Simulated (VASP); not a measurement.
# PbO in VASP: single point with PBE+D3(BJ)

Aim: the single point of PbO with PBE+D3(BJ).

Everything below comes from runs of VASP 6.6.1. Logs are shortened: lines on timing, memory, paths and dates and some standing lists are left out, and cuts for length are marked.

## Step 1: The cell of the first run

The cell holds a slab with vacuum, 16 atoms: a = 4.034 Å, b = 6.419 Å, c = 25.983 Å, α = 90.00°, β = 90.00°, γ = 90.00°.

## Step 2: Single point, PBE+D3(BJ)

Input file INCAR:

```
PREC = Accurate
ENCUT = 520
EDIFF = 1E-7
ISMEAR = 0
SIGMA = 0.05
LREAL = Auto
LASPH = True
NELM = 60
ALGO = Normal
ISIF = 2
LWAVE = False
LCHARG = False
LDIPOL = True
IDIPOL = 3
DIPOL = 0.5 0.5 0.500
GGA = PE
IVDW = 12
NBANDS = 94
```

Input file KPOINTS:

```
regular mesh
0
Gamma
  7 4 1
```

Input file POSCAR:

```
PbO
1.0
    4.0342382137      0.0000000000      0.0000000000
    0.0000000000      6.4191604028      0.0000000000
    0.0000000000      0.0000000000     25.9829047727
O Pb
8 8
Direct
    0.5000000000      0.1918765677      0.2895224642
    0.0000000000      0.3859129505      0.3508184347
    0.5000000000      0.5907543780      0.4098582377
    0.0000000000      0.7911561613      0.4703865583
    0.5000000000      0.9862190723      0.5296134407
    0.0000000000      0.1866208573      0.5901417685
    0.5000000000      0.3914623548      0.6491815643
    0.0000000000      0.5854987971      0.7104775313
    0.0000000000      0.0638758915      0.3170687319
    0.5000000000      0.5276459462      0.3185228285
    0.0000000000      0.4485832545      0.4394250360
    0.5000000000      0.9300734001      0.4406346082
    0.0000000000      0.8473018238      0.5593653936
    0.5000000000      0.3287919646      0.5605749664
    0.0000000000      0.2497293759      0.6814771797
    0.5000000000      0.7134994371      0.6829312558
```

Potentials or basis: VASP PAW PBE potentials, release 64 (O, Pb_d).

Launch:

```bash
> cat potpaw_PBE.64/O/POTCAR potpaw_PBE.64/Pb_d/POTCAR > POTCAR
> mpirun -np 1 vasp_std > vasp.out
```

OUTCAR:

```text
PREC = Accurate
   ENCUT = 520
   EDIFF = 1E-7
   ISMEAR = 0
   LREAL = Auto
   LASPH = True
   NELM = 60
   ISIF = 2
   GGA = PE
   IVDW = 12
 IVDW          = 12

 ion  position               nearest neighbor table
   1  0.500  0.192  0.290-  10 2.28   9 2.29   9 2.29
   2  0.000  0.386  0.351-   9 2.25  11 2.34  10 2.37  10 2.37
   3  0.500  0.591  0.410-  12 2.32  11 2.34  11 2.34  10 2.41
   4  0.000  0.791  0.470-  12 2.34  12 2.34  13 2.34  11 2.34
   5  0.500  0.986  0.530-  13 2.34  13 2.34  12 2.34  14 2.34
   6  0.000  0.187  0.590-  13 2.32  14 2.34  14 2.34  15 2.41
   7  0.500  0.391  0.649-  16 2.25  14 2.34  15 2.37  15 2.37
   8  0.000  0.585  0.710-  15 2.28  16 2.29  16 2.29
   9  0.000  0.064  0.317-   2 2.25   1 2.29   1 2.29  10 3.60  10 3.60  12 3.89  12 3.89  10 3.99
                            10 3.99  11 4.03
  10  0.500  0.528  0.319-   1 2.28   2 2.37   2 2.37   3 2.41   9 3.60   9 3.60  11 3.77  11 3.77
                             9 3.99   9 3.99  12 4.09
  11  0.000  0.449  0.439-   2 2.34   4 2.34   3 2.34   3 2.34  12 3.69  12 3.69  10 3.77  10 3.77
                            14 3.82  14 3.82  12 3.89  12 3.89   9 4.03  13 4.03
  12  0.500  0.930  0.441-   3 2.32   4 2.34   4 2.34   5 2.34  11 3.69  11 3.69  13 3.72  13 3.72
                             9 3.89   9 3.89  11 3.89  11 3.89  14 4.03  10 4.09
  13  0.000  0.847  0.559-   6 2.32   5 2.34   5 2.34   4 2.34  14 3.69  14 3.69  12 3.72  12 3.72
                            16 3.89  16 3.89  14 3.89  14 3.89  11 4.03  15 4.09
  14  0.500  0.329  0.561-   7 2.34   5 2.34   6 2.34   6 2.34  13 3.69  13 3.69  15 3.77  15 3.77
                            11 3.82  11 3.82  13 3.89  13 3.89  16 4.03  12 4.03
  15  0.000  0.250  0.681-   8 2.28   7 2.37   7 2.37   6 2.41  16 3.60  16 3.60  14 3.77  14 3.77
                            16 3.99  16 3.99  13 4.09
  16  0.500  0.713  0.683-   7 2.25   8 2.29   8 2.29  15 3.60  15 3.60  13 3.89  13 3.89  15 3.99
                            15 3.99  14 4.03

  LATTYP: Found a simple orthorhombic cell.
 ALAT       =     4.0342382137
 B/A-ratio  =     1.5911703927
 C/A-ratio  =     6.4405975543

  Lattice vectors:

 A1 = (   4.0342382137,   0.0000000000,   0.0000000000)
 A2 = (   0.0000000000,   6.4191604028,   0.0000000000)
 A3 = (   0.0000000000,   0.0000000000,  25.9829047727)

Analysis of symmetry for initial positions (statically):
=====================================================================
 Subroutine PRICEL returns:
 Original cell was already a primitive cell.

 Routine SETGRP: Setting up the symmetry group for a
 simple orthorhombic supercell.

 Subroutine GETGRP returns: Found  4 space group operations
 (whereof  2 operations were pure point group operations)
 out of a pool of  8 trial point group operations.

The static configuration has the point symmetry C_1h.
 The point group associated with its full space group is C_2h.

Analysis of symmetry for dynamics (positions and initial velocities):
=====================================================================
 Subroutine PRICEL returns:
 Original cell was already a primitive cell.

 Routine SETGRP: Setting up the symmetry group for a
 simple orthorhombic supercell.

 Subroutine GETGRP returns: Found  4 space group operations
 (whereof  2 operations were pure point group operations)
 out of a pool of  8 trial point group operations.

The dynamic configuration has the point symmetry C_1h.
 The point group associated with its full space group is C_2h.

 Subroutine INISYM returns: Found  4 space group operations
 (whereof  2 operations are pure point group operations),
 and found     1 'primitive' translations

----------------------------------------------------------------------------------------

                                     Primitive cell

  volume of cell :     672.8643

  direct lattice vectors                    reciprocal lattice vectors
     4.034238214  0.000000000  0.000000000     0.247878273  0.000000000  0.000000000
     0.000000000  6.419160403  0.000000000     0.000000000  0.155783613  0.000000000
     0.000000000  0.000000000 25.982904773     0.000000000  0.000000000  0.038486844

  length of vectors
     4.034238214  6.419160403 25.982904773     0.247878273  0.155783613  0.038486844

  position of ions in fractional coordinates (direct lattice)
     0.500000000  0.191876568  0.289522464
     0.000000000  0.385912950  0.350818435
     0.500000000  0.590754378  0.409858238
     0.000000000  0.791156161  0.470386558
     0.500000000  0.986219072  0.529613441
[... 48 lines left out ...]

  Shift w.r.t. Gamma in fractional coordinates (k-lattice)
     0.000000000  0.000000000  0.000000000

 Subroutine IBZKPT returns following result:
 ===========================================

 Found     12 irreducible k-points:

 Following reciprocal coordinates:
            Coordinates               Weight
  0.000000  0.000000  0.000000      1.000000
  0.142857  0.000000  0.000000      2.000000
  0.285714  0.000000  0.000000      2.000000
  0.428571  0.000000  0.000000      2.000000
  0.000000  0.250000  0.000000      2.000000
  0.142857  0.250000  0.000000      4.000000
  0.285714  0.250000  0.000000      4.000000
  0.428571  0.250000  0.000000      4.000000
  0.000000  0.500000  0.000000      1.000000
  0.142857  0.500000  0.000000      2.000000
  0.285714  0.500000  0.000000      2.000000
  0.428571  0.500000  0.000000      2.000000
   k-points           NKPTS =     12   k-points in BZ     NKDIM =     12   number of bands    NBANDS=     94
   number of dos      NEDOS =    301   number of ions     NIONS =     16
   total plane-waves  NPLWV = 282240
   dimension x,y,z NGX =    30 NGY =   48 NGZ =  196
   dimension x,y,z NGXF=    60 NGYF=   96 NGZF=  392
   ions per type =               8   8
   NGX,Y,Z   is equivalent  to a cutoff of  12.36, 12.43, 12.54 a.u.
   NGXF,Y,Z  is equivalent  to a cutoff of  24.73, 24.86, 25.08 a.u.
 SYSTEM =  unknown system
   PREC   = accura    normal or accurate (medium, high low for compatibility)
   ISTART =      0    job   : 0-new  1-cont  2-samecut
   ICHARG =      2    charge: 1-file 2-atom 10-const
   ISPIN  =      1    spin polarized calculation?
   LNONCOLLINEAR =      F non collinear calculations
   LSORBIT =      F    spin-orbit coupling
   LASPH  =      T    aspherical Exc in radial PAW
   ENCUT  =  520.0 eV  38.22 Ry    6.18 a.u.   7.50 11.94 48.31*2*pi/ulx,y,z
   NELM   =     60;   NELMIN=  2; NELMDL= -5     # of ELM steps
   EDIFF  = 0.1E-06   stopping-criterion for ELM
   LREAL  =      T    real-space projection
   EDIFFG = 0.1E-05   stopping-criterion for IOM
   NSW    =      0    number of steps for IOM
   IBRION =     -1    ionic relax: 0-MD 1-quasi-New 2-CG
   NFREE  =      0    steps in history (QN), initial steepest desc. (CG)
   ISIF   =      2    stress and relaxation
   ISYM   =      2    0-nonsym 1-usesym 2-fastsym
   POTIM  = 0.5000    time-step for ionic-motion
   TEBEG  =    0.0;   TEEND  =   0.0 temperature during run
   PSTRESS=    0.0 pullay stress
   NELECT =     160.0000    total number of electrons
   NUPDOWN=      -1.0000    fix difference up-down
   EMIN   =  10.00;   EMAX   =-10.00  energy-range for DOS
   EFERMI =   0.00;   METHOD = LEGACY
   ISMEAR =     0;   SIGMA  =   0.05  broadening in eV -4-tet -1-fermi 0-gaus
   EFERMI_NEDOS =   21; number of points for ismear=-14 and -15
   IALGO  =     38    algorithm
   IMIX   =      4    mixing-type and parameters
     AMIX     =   0.40;   BMIX     =  1.00
     AMIX_MAG =   1.60;   BMIX_MAG =  1.00
  volume/ion in A,a.u.               =      42.05       283.79
  Fermi-wavevector in a.u.,A,eV,Ry     =   1.014236  1.916628 13.995967  1.028675
  Thomas-Fermi vector in A             =   2.147452
   LORBIT       =      0    0 simple, 1 ext, 2 COOP (PROOUT), +10 PAW based schemes
   GGA     = PE    functional components
   LHFCALC =     F    Hartree Fock is set to
   AEXX    =    0.0000 exact exchange contribution
   IVDW    =    12    specifies the selected vdW correction
   LEPSILON=     F    determine dielectric tensor
   LRPA    =     F    only Hartree local field effects (RPA)
 non-spin polarized calculation
 Gauss-broadening in eV      SIGMA  =   0.05
  energy-cutoff  :      520.00
  volume of cell :      672.86
 maximum number of plane-waves:     18208
 NGX is ok and might be reduce to    30
   NGX = 15   NGY = 23   NGZ = 97

 number of electron     160.0000003 magnetization

 dipolmoment           0.000000      0.000000      0.000007 electrons x Angstroem

 Free energy of the ion-electron system (eV)
  ---------------------------------------------------
  ext. energy  EPLUGINS =         0.00000000
  ---------------------------------------------------
  free energy    TOTEN  =       -84.89810674 eV

  energy without entropy =      -84.89810674  energy(sigma->0) =      -84.89810674

 E-fermi :  -0.0451     XC(G=0):  -5.1709

 val. band max:       -0.2744354180   @ k =   0.1429   0.0000   0.0000
 cond. band min:       1.3232026252   @ k =   0.4286   0.5000   0.0000
 fundamental gap:      1.5976380432
 Fermi energy:        -0.0450545910

 k-point     1 :       0.0000    0.0000    0.0000
  band No.  band energies     occupation
      1     -18.3040      2.00000
      2     -18.2613      2.00000
      3     -18.1967      2.00000
      4     -18.0117      2.00000
      5     -17.8596      2.00000
      6     -17.8430      2.00000
[... 1129 lines left out ...]
     91       4.7237      0.00000
     92       4.8488      0.00000
 [bands above 92 left out]

------------------------ aborting loop because EDIFF is reached ----------------------------------------

 vacuum level on the upper side and lower side of the slab       (xc-potential included)        -0.042        -0.042

 Edisp (eV)   -3.03126

 E8    (eV) :    -1.4202

  FORCE on cell =-STRESS in cart. coord.  units (eV):
  Direction    XX          YY          ZZ          XY          YZ          ZX
  --------------------------------------------------------------------------------------
  -------------------------------------------------------------------------------------
  Total      -2.90383     0.53202    -0.04400     0.00000     0.07844     0.00000
  in kB      -6.91439     1.26680    -0.10476     0.00000     0.18676     0.00000
  external pressure =       -1.92 kB  Pullay stress =        0.00 kB

 VOLUME and BASIS-vectors are now :
 -----------------------------------------------------------------------------
  energy-cutoff  :      520.00
  volume of cell :      672.86
      direct lattice vectors                 reciprocal lattice vectors
     4.034238214  0.000000000  0.000000000     0.247878273  0.000000000  0.000000000
     0.000000000  6.419160403  0.000000000     0.000000000  0.155783613  0.000000000
     0.000000000  0.000000000 25.982904773     0.000000000  0.000000000  0.038486844

 POSITION                                       TOTAL-FORCE (eV/Angst)
 -----------------------------------------------------------------------------------
      2.01712      1.23169      7.52263         0.000000     -0.004893     -0.015128
      0.00000      2.47724      9.11528         0.000000      0.006670      0.006024
      2.01712      3.79215     10.64931         0.000000     -0.002761     -0.006221
      0.00000      5.07856     12.22201         0.000000      0.001696     -0.004060
      2.01712      6.33070     13.76090         0.000000     -0.001696      0.004060
      0.00000      1.19795     15.33360         0.000000      0.002761      0.006221
[... 8 lines left out ...]
      0.00000      1.60305     17.70676         0.000000     -0.030994      0.021055
      2.01712      4.58007     17.74454         0.000000      0.036431     -0.006047
 -----------------------------------------------------------------------------------
    total drift:                                0.000000     -0.002424      0.002010

  FREE ENERGIE OF THE ION-ELECTRON SYSTEM (eV)
  ---------------------------------------------------
  free  energy   TOTEN  =       -87.9293639867 eV

  energy  without entropy=      -87.9293639867  energy(sigma->0) =      -87.92936399

 vacuum level on the upper side and lower side of the slab         4.700         4.699
```

It took 24 min on 1 thread of Intel Xeon 6975P-C (Granite Rapids), shared host; peak memory 0.85 GiB.

What came out:

```
Free energy                : -87.9294 eV
Largest force              : 0.041 eV/Å
Band gap on the k mesh     : 1.60 eV, indirect (least direct gap 1.99 eV)
Dispersion energy per atom : -0.189 eV
```

Forces on the atoms (eV/Å):
```
O    0.000 -0.005 -0.015
O    0.000  0.007  0.006
O    0.000 -0.003 -0.006
O    0.000  0.002 -0.004
O    0.000 -0.002  0.004
O    0.000  0.003  0.006
O    0.000 -0.007 -0.006
O    0.000  0.005  0.015
Pb   0.000 -0.036  0.006
Pb   0.000  0.031 -0.021
Pb   0.000 -0.037  0.018
Pb   0.000  0.032 -0.022
Pb   0.000 -0.032  0.022
Pb   0.000  0.037 -0.018
Pb   0.000 -0.031  0.021
Pb   0.000  0.036 -0.006
```

Levels at points of the mesh, in eV from the valence-band top:
| k point | band 78 | band 79 | band 80 | band 81 | band 82 | band 83 |
| --- | --- | --- | --- | --- | --- | --- |
| (0.00, 0.00, 0.00) | -0.26 | -0.08 | -0.04 | 1.96 | 1.98 | 2.82 |
| (0.00, 0.50, 0.00) | -0.69 | -0.53 | -0.42 | 1.93 | 2.18 | 2.72 |

Caveat: spin-orbit coupling is left out, which moves the levels of the heavy elements.
